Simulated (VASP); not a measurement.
A run of VASP 6.6.1 is set up as follows.

INCAR

```
ALGO = Normal
EDIFF = 1E-6
EDIFFG = -0.04
ENCUT = 600
GGA = PE
IBRION = 2
ISIF = 3
ISMEAR = 0
LASPH = T
LCHARG = F
LREAL = F
LWAVE = F
NELM = 80
NSW = 90
PREC = Accurate
SIGMA = 0.1
```

The input KPOINTS:

```
k-points
0
Gamma
  6 6 6
```

The input POSCAR:

```
LuH4
1.0
   -2.3213344500      2.3213344500      2.3213344500
    2.3213344500     -2.3213344500      2.3213344500
    2.3213344500      2.3213344500     -2.3213344500
Lu H
1 4
Direct
    0.0000000000      0.0000000000      0.0000000000
    0.4421129000      0.4421129000      0.4421129000
    0.0000000000      0.0000000000      0.5578871000
    0.0000000000      0.5578871000      0.0000000000
    0.5578871000      0.0000000000      0.0000000000
```

Potentials or basis: VASP PAW PBE potentials, release 64 (Lu, H).

Launch:

```bash
$ cat potpaw_PBE.64/Lu/POTCAR potpaw_PBE.64/H/POTCAR > POTCAR
$ mpirun -np 1 vasp_std > vasp.out
```

Task: Predict the relaxed cell.

Result: a = 4.140 Å, b = 4.140 Å, c = 4.140 Å, α = 109.47°, β = 109.47°, γ = 109.47°.

Task: Predict the relaxed volume.

Result: 10.93 Å³/atom.

Task: What does it give for the band gap on the k mesh?

Result: Zero (an odd number of electrons rules out a gap without spin polarisation).

The path:
```csv
step,energy change (eV),largest force (eV/Å),pressure (GPa),volume (Å³)
1,0.0000,2.7596,12.50,50.03
2,-1.1193,0.8350,-0.46,55.91
3,-1.2209,0.3534,-2.64,58.37
4,-1.2248,0.2608,-3.27,58.94
5,-1.2734,0.1562,-2.05,56.91
6,-1.2929,0.0521,0.65,53.93
7,-1.2948,0.0040,-0.04,54.63
```

Caveat: spin-orbit coupling is left out, which moves the levels of the heavy elements; an odd number of electrons without spin polarisation forces a metal; a magnetic or distorted state may lie lower.

The PBE cell relaxation behind this (5 atoms in its input) took 1.7 min of wall time on one MPI rank of Intel Xeon Platinum 8124M (Skylake/Cascade Lake). The host was shared with other jobs.
